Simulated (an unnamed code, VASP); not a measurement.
## SnO: VASP beside the unnamed code

```
Sn O
1.0
     3.93597    0.00000    0.00000
     0.00000    3.37684    0.00000
     0.00000    0.00000   19.66402
Sn O
2 2
Direct
  0.12879 0.25000 0.33889
  0.62879 0.75000 0.20342
  0.43121 0.75000 0.30502
  0.93121 0.25000 0.23729
```

Alike in both runs: task single point; functional PBE; dispersion D3(BJ); k mesh 7 × 8 × 1; occupations gaussian, width 0.05 eV; no spin polarisation.

|  | VASP | unnamed code |
| --- | --- | --- |
| version | VASP 6.6.1 | unnamed code |
| potentials or method | VASP PAW PBE potentials, release 64 (Sn_d, O), cutoff 520 eV | scalar-relativistic, plane waves, PAW |
| valence electrons in the cell | 40 | 40 |

VASP gave:

* gap on the k mesh at the Fermi level (eV): 2.65
* least direct gap on the mesh (eV): 2.93
* rms of the force components (eV/Å): 0.037

Question: Estimate the unnamed code's values.

Answer: gap on the k mesh at the Fermi level (eV): 2.67; least direct gap on the mesh (eV): 2.94; rms of the force components (eV/Å): 0.000.

Atom by atom the forces differ by 0.037 eV/Å (rms over components).

How long it took:

|  | VASP | unnamed code |
| --- | --- | --- |
| wall time | not given | 15 s |
| run on | 1 core | 1 thread |
| processor | AMD EPYC 7R13 | Arm Neoverse V2 |
| launch command | `mpirun -np 1 vasp_std > vasp.out` | `dft run input.yaml --threads 1 --pin off --max-ram 3072MiB --backend cpu --events-out ev --progress --plain --runs-dir out` |

Each run was timed once on a host shared with other jobs, which can slow it. A time includes anything else that the run computed. The unnamed code was a development build.
